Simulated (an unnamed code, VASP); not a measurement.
# One calculation of InSb3, two programs

```
CELL_PARAMETERS angstrom
5.08181 0.00000 0.00000
0.00000 5.08181 0.00000
0.00000 0.00000 4.31954
ATOMIC_POSITIONS crystal
In 0.00000 0.00000 0.00000
Sb 0.50000 0.00000 0.50000
Sb 0.00000 0.50000 0.50000
Sb 0.50000 0.50000 0.00000
```

Alike in both runs: task single point; functional PBE; k mesh 12 × 12 × 12; occupations gaussian, width 0.15 eV; no spin polarisation.

|  | VASP | unnamed code |
| --- | --- | --- |
| version | VASP 6.6.1 | unnamed code |
| potentials or method | VASP PAW PBE potentials, release 64 (In_d, Sb) | scalar-relativistic, plane waves, PAW |
| plane-wave cutoff (eV) | 520 | 420 |
| valence electrons in the cell | 28 | 58 |

|  | VASP | unnamed code | unnamed code less VASP |
| --- | --- | --- | --- |
| gap on the k mesh at the Fermi level (eV) | none | none | - |
| pressure (GPa) | -0.3 | -0.3 | +0.09 |
| traceless stress, the component that is largest in VASP (GPa) | -0.65 | -0.65 | +0.003 |

A gap of «none» marks a metal or a gap that the smearing closes. VASP's potentials hold 28 valence electrons a cell and the unnamed code's 58, so a difference there can come from the potentials and not from the codes.

Spin-orbit coupling is off throughout.

Cost of the runs:

|  | VASP | unnamed code |
| --- | --- | --- |
| wall time | not given | 63 s |
| run on | 1 core | 1 thread |
| processor | Intel Xeon 6975P-C (Granite Rapids) | Intel Xeon at 2.5 GHz (Skylake/Cascade Lake) |
| launch command | `mpirun -np 1 vasp_std > vasp.out` | `dft run input.yaml --threads 1 --pin off --max-ram 2560MiB --backend cpu --events-out ev --progress --plain --runs-dir out` |

Each run was timed once on a host shared with other jobs, which can slow it. A run may also have computed things that aren't shown. The unnamed code was a development build. These times show the scale of the cost.
